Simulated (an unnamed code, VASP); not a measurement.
One calculation of K, two programs

```
CELL_PARAMETERS angstrom
7.61346 0.00000 0.00000
-3.80673 6.59345 0.00000
0.00000 0.00000 4.57846
ATOMIC_POSITIONS crystal
K 0.00000 0.00000 0.00000
K 0.33333 0.66667 0.50000
K 0.66667 0.33333 0.50000
```

Alike in both runs: functional r2SCAN; k mesh 9 × 9 × 10; occupations gaussian, width 0.1 eV; no spin polarisation.

The unnamed code relaxed the structure, and its values are those at the end. VASP's run is a single point on that final structure, the one shown.

```csv
,VASP,unnamed code
version,VASP 6.6.1,unnamed code
potentials or method,"VASP PAW PBE potentials, release 64 (K_sv)","scalar-relativistic, plane waves, PAW"
plane-wave cutoff (eV),520,500
valence electrons in the cell,27,27
```

|  | VASP | unnamed code | unnamed code less VASP |
| --- | --- | --- | --- |
| gap on the k mesh at the Fermi level (eV) | none | none | - |
| pressure (GPa) | 0.0 | 0.0 | +0.02 |

VASP's potentials were made for PBE, not for r2SCAN. A gap of «none» marks a metal or a gap that the smearing closes.
